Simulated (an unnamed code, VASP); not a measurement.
B6As: VASP beside the unnamed code

```
B As
1.0
     3.06842    1.77155    3.96494
    -3.06842    1.77155    3.96494
     0.00000   -3.54311    3.96494
B As
12 2
Direct
  0.01529 0.01529 0.32488
  0.01529 0.32488 0.01529
  0.82186 0.27249 0.82186
  0.82186 0.82186 0.27249
  0.27249 0.82186 0.82186
  0.72751 0.17814 0.17814
  0.17814 0.72751 0.17814
  0.17814 0.17814 0.72751
  0.98471 0.67512 0.98471
  0.98471 0.98471 0.67512
  0.67512 0.98471 0.98471
  0.32488 0.01529 0.01529
  0.60055 0.60055 0.60055
  0.39945 0.39945 0.39945
```

Alike in both runs: task relaxation of cell and atoms; functional r2SCAN; k mesh 6 × 6 × 6; occupations gaussian, width 0.02 eV; no spin polarisation.

```csv
,VASP,unnamed code
version,VASP 6.6.1,unnamed code
potentials or method,"VASP PAW PBE potentials, release 64 (B, As)","scalar-relativistic, plane waves, PAW"
plane-wave cutoff (eV),600,500
valence electrons in the cell,46,66
```

```csv
,VASP,unnamed code,unnamed code less VASP
"gap on the k mesh at the Fermi level, each at its own relaxed structure (eV)",2.88,2.88,-0.002
relaxed volume (Å³/atom),9.23,9.22,-0.010
relaxed length of the cell vector where the two differ most in proportion (Å),5.317,5.316,-0.0014
```

VASP's potentials were made for PBE, not for r2SCAN. VASP's potentials hold 46 valence electrons a cell and the unnamed code's 66, so a difference there can come from the potentials and not from the codes.

Run times:

- unnamed code: 25 s of wall time on 4 threads of an Arm Neoverse V1, started by `dft run input.yaml --threads 4 --pin off --max-ram 10240MiB --backend cpu --events-out ev --progress --plain --runs-dir out`.

Each time is that of a single run on a shared host, so it is rough. The unnamed code's time covers its whole relaxation, of 4 steps. The unnamed code was a development build. These times show the scale of the cost.
